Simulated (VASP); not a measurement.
# AgCl (Fm-3m) in VASP: single point with PBE-based screened hybrid with 100 % exact exchange

Aim: the single point of AgCl with PBE-based screened hybrid with 100 % exact exchange.

Everything below comes from runs of VASP 6.6.1. Logs are shortened: lines on timing, memory, paths and dates and some standing lists are left out, and cuts for length are marked.

## (1) The cell of the first run

The structure is cubic, space group Fm-3m (No. 225). Conventional cell: a = 5.546 Å, b = 5.546 Å, c = 5.546 Å, α = 90.00°, β = 90.00°, γ = 90.00°. Ag (site symmetry m-3m) has 6 Cl at 2.77 Å within 3.7 Å. Cl (site symmetry m-3m) has 6 Ag at 2.77 Å within 3.7 Å.

## (2) Single point, PBE-based screened hybrid with 100 % exact exchange

Contents of POSCAR:

```
AgCl
1.0
    0.0000000000      2.7731838142      2.7731838142
    2.7731838142      0.0000000000      2.7731838142
    2.7731838142      2.7731838142      0.0000000000
Ag Cl
1 1
Direct
    0.0000000000      0.0000000000      0.0000000000
    0.5000000000      0.5000000000      0.5000000000
```

Contents of INCAR.step1:

```
SYSTEM = AgCl
PREC = Accurate ; ENCUT = 470
EDIFF = 1E-5 ; ISMEAR = 0
SIGMA = 0.01 ; LREAL = .FALSE.
LASPH = .TRUE. ; NELM = 120
ALGO = Normal ; ISIF = 2
LWAVE = .TRUE. ; LCHARG = .FALSE.
GGA = PE ; NBANDS = 20
GGA_COMPAT = .FALSE.
```

Contents of INCAR.step2:

```
SYSTEM = AgCl
PREC = Accurate ; ENCUT = 470
EDIFF = 1E-6 ; ISMEAR = 0
SIGMA = 0.01 ; LREAL = .FALSE.
LASPH = .TRUE. ; NELM = 120
ALGO = Normal ; ISIF = 2
LWAVE = .FALSE. ; LCHARG = .FALSE.
GGA = PE ; LHFCALC = .TRUE.
AEXX = 1.0 ; HFSCREEN = 0.1
PRECFOCK = Normal ; ISTART = 1
NBANDS = 20 ; ALDAC = 1.0
AGGAC = 1.0 ; GGA_COMPAT = .FALSE.
```

Contents of KPOINTS:

```
Automatic mesh
0
G
  4 4 4
  0 0 0
```

Potentials or basis: VASP PAW PBE potentials, release 64 (Ag_sv_GW, Cl).

Started as:

```
$ cat potpaw_PBE.64/Ag_sv_GW/POTCAR potpaw_PBE.64/Cl/POTCAR > POTCAR
$ cp INCAR.step1 INCAR
$ mpirun -np 1 vasp_std > vasp.out
$ cp INCAR.step2 INCAR
$ mpirun -np 1 vasp_std > vasp.out
```

OUTCAR:

```text
SYSTEM = AgCl
   PREC = Accurate
   ENCUT = 470
   EDIFF = 1E-6
   ISMEAR = 0
   LREAL = .FALSE.
   LASPH = .TRUE.
   NELM = 120
   ISIF = 2
   GGA = PE
   LHFCALC = .TRUE.
   AEXX = 1.0
   HFSCREEN = 0.1
   PRECFOCK = Normal
   ISTART = 1

 ion  position               nearest neighbor table
   1  0.000  0.000  0.000-
   2  0.500  0.500  0.500-

  LATTYP: Found a face centered cubic cell.
 ALAT       =     5.5463676284

  Lattice vectors:

 A1 = (   0.0000000000,   2.7731838142,   2.7731838142)
 A2 = (   2.7731838142,   0.0000000000,   2.7731838142)
 A3 = (   2.7731838142,   2.7731838142,   0.0000000000)

Analysis of symmetry for initial positions (statically):
=====================================================================
 Subroutine PRICEL returns:
 Original cell was already a primitive cell.

 Routine SETGRP: Setting up the symmetry group for a
 face centered cubic supercell.

 Subroutine GETGRP returns: Found 48 space group operations
 (whereof 48 operations were pure point group operations)
 out of a pool of 48 trial point group operations.

The static configuration has the point symmetry O_h .

Analysis of symmetry for dynamics (positions and initial velocities):
=====================================================================
 Subroutine PRICEL returns:
 Original cell was already a primitive cell.

 Routine SETGRP: Setting up the symmetry group for a
 face centered cubic supercell.

 Subroutine GETGRP returns: Found 48 space group operations
 (whereof 48 operations were pure point group operations)
 out of a pool of 48 trial point group operations.

The dynamic configuration has the point symmetry O_h .

 Subroutine INISYM returns: Found 48 space group operations
 (whereof 48 operations are pure point group operations),
 and found     1 'primitive' translations

----------------------------------------------------------------------------------------

                                     Primitive cell

  volume of cell :      42.6546

  direct lattice vectors                    reciprocal lattice vectors
     0.000000000  2.773183814  2.773183814    -0.180298182  0.180298182  0.180298182
     2.773183814  0.000000000  2.773183814     0.180298182 -0.180298182  0.180298182
     2.773183814  2.773183814  0.000000000     0.180298182  0.180298182 -0.180298182

  length of vectors
     3.921874161  3.921874161  3.921874161     0.312285612  0.312285612  0.312285612

  position of ions in fractional coordinates (direct lattice)
     0.000000000  0.000000000  0.000000000
     0.500000000  0.500000000  0.500000000

  ion indices of the primitive-cell ions
   primitive index   ion index
                 1           1
                 2           2

----------------------------------------------------------------------------------------

 KPOINTS: Automatic mesh

Automatic generation of k-mesh.
 Grid dimensions read from file:
 generate k-points for:    4    4    4

 Generating k-lattice:

  Cartesian coordinates                     Fractional coordinates (reciprocal lattice)
    -0.045074545  0.045074545  0.045074545     0.250000000  0.000000000  0.000000000
     0.045074545 -0.045074545  0.045074545     0.000000000  0.250000000  0.000000000
     0.045074545  0.045074545 -0.045074545     0.000000000  0.000000000  0.250000000

  Length of vectors
     0.078071403  0.078071403  0.078071403

  Shift w.r.t. Gamma in fractional coordinates (k-lattice)
     0.000000000  0.000000000  0.000000000

 Subroutine IBZKPT returns following result:
 ===========================================

 Found      8 irreducible k-points:

 Following reciprocal coordinates:
            Coordinates               Weight
  0.000000  0.000000  0.000000      1.000000
  0.250000  0.000000  0.000000      8.000000
  0.500000  0.000000  0.000000      4.000000
  0.250000  0.250000  0.000000      6.000000
  0.500000  0.250000  0.000000     24.000000
 -0.250000  0.250000  0.000000     12.000000
  0.500000  0.500000  0.000000      3.000000
 -0.250000  0.500000  0.250000      6.000000
   k-points           NKPTS =      8   k-points in BZ     NKDIM =     64   number of bands    NBANDS=     20
   number of dos      NEDOS =    301   number of ions     NIONS =      2
   total plane-waves  NPLWV =  21952
   dimension x,y,z NGX =    28 NGY =   28 NGZ =   28
   dimension x,y,z NGXF=    56 NGYF=   56 NGZF=   56
   ions per type =               1   1
   NGX,Y,Z   is equivalent  to a cutoff of  11.87, 11.87, 11.87 a.u.
   NGXF,Y,Z  is equivalent  to a cutoff of  23.74, 23.74, 23.74 a.u.
 SYSTEM =  AgCl
   PREC   = accura    normal or accurate (medium, high low for compatibility)
   ISTART =      1    job   : 0-new  1-cont  2-samecut
   ICHARG =      0    charge: 1-file 2-atom 10-const
   ISPIN  =      1    spin polarized calculation?
   LNONCOLLINEAR =      F non collinear calculations
   LSORBIT =      F    spin-orbit coupling
   LASPH  =      T    aspherical Exc in radial PAW
   ENCUT  =  470.0 eV  34.54 Ry    5.88 a.u.   6.93  6.93  6.93*2*pi/ulx,y,z
   NELM   =    120;   NELMIN=  2; NELMDL=  0     # of ELM steps
   EDIFF  = 0.1E-05   stopping-criterion for ELM
   LREAL  =      F    real-space projection
   EDIFFG = 0.1E-04   stopping-criterion for IOM
   NSW    =      0    number of steps for IOM
   IBRION =     -1    ionic relax: 0-MD 1-quasi-New 2-CG
   NFREE  =      0    steps in history (QN), initial steepest desc. (CG)
   ISIF   =      2    stress and relaxation
   ISYM   =      3    0-nonsym 1-usesym 2-fastsym
   POTIM  = 0.5000    time-step for ionic-motion
   TEBEG  =    0.0;   TEEND  =   0.0 temperature during run
   PSTRESS=    0.0 pullay stress
   NELECT =      26.0000    total number of electrons
   NUPDOWN=      -1.0000    fix difference up-down
   EMIN   =  10.00;   EMAX   =-10.00  energy-range for DOS
   EFERMI =   0.00;   METHOD = LEGACY
   ISMEAR =     0;   SIGMA  =   0.01  broadening in eV -4-tet -1-fermi 0-gaus
   EFERMI_NEDOS =   21; number of points for ismear=-14 and -15
   IALGO  =     38    algorithm
   IMIX   =      1    mixing-type and parameters
     AMIX     =   0.40;   BMIX     =  1.00
     AMIX_MAG =   1.60;   BMIX_MAG =  1.00
  volume/ion in A,a.u.               =      21.33       143.92
  Fermi-wavevector in a.u.,A,eV,Ry     =   1.388068  2.623067 26.214777  1.926732
  Thomas-Fermi vector in A             =   2.512229
   LORBIT       =      0    0 simple, 1 ext, 2 COOP (PROOUT), +10 PAW based schemes
   GGA     = PE    functional components
   LHFCALC =     T    Hartree Fock is set to
   PRECFOCK=normal    Normal, Fast or Accurate (Low or Medium for compatibility)
   ENCUT4O =  -1.0   cutoff for four orbital integrals eV
   NKREDX  =     1    reduce k-point grid by
   NKREDY  =     1    reduce k-point grid by
   NKREDZ  =     1    reduce k-point grid by
   AEXX    =    1.0000 exact exchange contribution
   HFSCREEN=    0.1000 screening length (either q_TF or 0.3 A-1)
   HFSCREENC=   0.1000 screening length for correlation (either q_TF or 0.3 A-1)
   ENCUTFOCK=  -1.0 apply spherical cutoff to Coloumb kernel
   IVDW    =     0    specifies the selected vdW correction
   LEPSILON=     F    determine dielectric tensor
   LRPA    =     F    only Hartree local field effects (RPA)
 non-spin polarized calculation
 Gauss-broadening in eV      SIGMA  =   0.01
  energy-cutoff  :      470.00
  volume of cell :       42.65
 maximum number of plane-waves:       992
  NGX = 24; NGY = 24; NGZ = 24

 number of electron      26.0000010 magnetization

 Free energy of the ion-electron system (eV)
  ---------------------------------------------------
  ext. energy  EPLUGINS =         0.00000000
  ---------------------------------------------------
  free energy    TOTEN  =        -1.45571031 eV

  energy without entropy =       -1.45571031  energy(sigma->0) =       -1.45571031

 E-fermi :  -1.6634     XC(G=0):  -2.2684

 val. band max:       -1.8610833487   @ k =   0.5000   0.0000   0.0000
 cond. band min:       7.0457562906   @ k =   0.0000   0.0000   0.0000
 fundamental gap:      8.9068396393
 Fermi energy:        -1.6633982913

 k-point     1 :       0.0000    0.0000    0.0000
  band No.  band energies     occupation
      1    -108.1192      2.00000
      2     -66.5751      2.00000
      3     -66.5751      2.00000
      4     -66.5751      2.00000
      5     -21.4183      2.00000
      6      -6.2249      2.00000
[... 12 lines left out ...]
     19      20.9607      0.00000
     20      21.1557      0.00000

 k-point     2 :       0.2500    0.0000    0.0000
  band No.  band energies     occupation
      1    -108.1191      2.00000
      2     -66.5777      2.00000
      3     -66.5755      2.00000
      4     -66.5755      2.00000
      5     -21.1499      2.00000
      6      -7.0657      2.00000
[... 12 lines left out ...]
     19      19.0758      0.00000
     20      19.4918      0.00000

 k-point     3 :       0.5000    0.0000    0.0000
  band No.  band energies     occupation
      1    -108.1191      2.00000
      2     -66.5810      2.00000
      3     -66.5759      2.00000
      4     -66.5759      2.00000
      5     -20.8589      2.00000
      6      -7.7835      2.00000
[... 12 lines left out ...]
     19      20.9645      0.00000
     20      20.9645      0.00000

 k-point     4 :       0.2500    0.2500    0.0000
  band No.  band energies     occupation
      1    -108.1192      2.00000
      2     -66.5780      2.00000
      3     -66.5765      2.00000
      4     -66.5765      2.00000
      5     -21.1011      2.00000
      6      -7.5160      2.00000
[... 12 lines left out ...]
     19      21.5861      0.00000
     20      23.1771      0.00000

 k-point     5 :       0.5000    0.2500    0.0000
  band No.  band energies     occupation
      1    -108.1191      2.00000
      2     -66.5797      2.00000
      3     -66.5773      2.00000
      4     -66.5769      2.00000
      5     -20.8582      2.00000
      6      -7.2762      2.00000
[... 12 lines left out ...]
     19      21.6304      0.00000
     20      22.7533      0.00000

 k-point     6 :      -0.2500    0.2500    0.0000
  band No.  band energies     occupation
      1    -108.1191      2.00000
      2     -66.5796      2.00000
      3     -66.5777      2.00000
      4     -66.5757      2.00000
      5     -20.9091      2.00000
      6      -7.5743      2.00000
[... 12 lines left out ...]
     19      21.5192      0.00000
     20      23.3348      0.00000

 k-point     7 :       0.5000    0.5000    0.0000
  band No.  band energies     occupation
      1    -108.1191      2.00000
      2     -66.5789      2.00000
      3     -66.5773      2.00000
      4     -66.5773      2.00000
      5     -20.8557      2.00000
      6      -6.3498      2.00000
[... 12 lines left out ...]
     19      22.6554      0.00000
     20      22.6559      0.00000

 k-point     8 :      -0.2500    0.5000    0.2500
  band No.  band energies     occupation
      1    -108.1191      2.00000
      2     -66.5787      2.00000
      3     -66.5787      2.00000
      4     -66.5777      2.00000
      5     -20.8082      2.00000
      6      -7.3458      2.00000
[... 12 lines left out ...]
     19      20.7947      0.00000
     20      22.5965      0.00000

------------------------ aborting loop because EDIFF is reached ----------------------------------------

  FORCE on cell =-STRESS in cart. coord.  units (eV):
  Direction    XX          YY          ZZ          XY          YZ          ZX
  --------------------------------------------------------------------------------------
  -------------------------------------------------------------------------------------
  Total       -0.4137834     -0.4137834     -0.4137834      0.0000000     -0.0000000      0.0000000
  in kB      -15.5423873    -15.5423873    -15.5423873      0.0000000     -0.0000000      0.0000000
  external PRESSURE =     -15.5423873 kB  Pullay stress =       0.0000000 kB

 VOLUME and BASIS-vectors are now :
 -----------------------------------------------------------------------------
  energy-cutoff  :      470.00
  volume of cell :       42.65
      direct lattice vectors                 reciprocal lattice vectors
     0.000000000  2.773183814  2.773183814    -0.180298182  0.180298182  0.180298182
     2.773183814  0.000000000  2.773183814     0.180298182 -0.180298182  0.180298182
     2.773183814  2.773183814  0.000000000     0.180298182  0.180298182 -0.180298182

 POSITION                                       TOTAL-FORCE (eV/Angst)
 -----------------------------------------------------------------------------------
      0.00000      0.00000      0.00000        -0.000000      0.000000     -0.000000
      2.77318      2.77318      2.77318         0.000000      0.000000      0.000000
 -----------------------------------------------------------------------------------
    total drift:                                0.000008     -0.000006     -0.000000

  FREE ENERGIE OF THE ION-ELECTRON SYSTEM (eV)
  ---------------------------------------------------
  free  energy   TOTEN  =        -1.4557103092 eV

  energy  without entropy=       -1.4557103092  energy(sigma->0) =       -1.45571031
```

Run time: 14 min. Hardware: 1 thread of Intel Xeon Platinum 8488C (Sapphire Rapids), shared host; peak memory 0.28 GiB.

Results:

| Item | Value |
| --- | --- |
| Free energy | -1.4557 eV |
| Pressure | -1.6 GPa |
| Band gap on the k mesh | 8.91 eV (least direct gap 10.88 eV) |

Levels at points of the mesh, in eV from the valence-band top:
| k point | band 10 | band 11 | band 12 | band 13 | band 14 | band 15 | band 16 | band 17 |
| --- | --- | --- | --- | --- | --- | --- | --- | --- |
| (0.00, 0.00, 0.00) | -4.21 | -1.97 | -1.97 | -1.97 | 8.91 | 18.92 | 18.92 | 18.92 |
| (0.50, 0.00, 0.00) | -3.88 | -2.88 | 0.00 | 0.00 | 11.63 | 15.94 | 15.94 | 16.10 |
| (0.50, 0.50, 0.00) | -3.76 | -3.76 | -2.90 | -2.90 | 10.96 | 15.19 | 17.09 | 20.90 |

Caveat: the k points lie up to 0.49 Å⁻¹ apart; the PAW data sets were made with another functional, which shifts forces and pressure a little. A k mesh can miss the band edges.
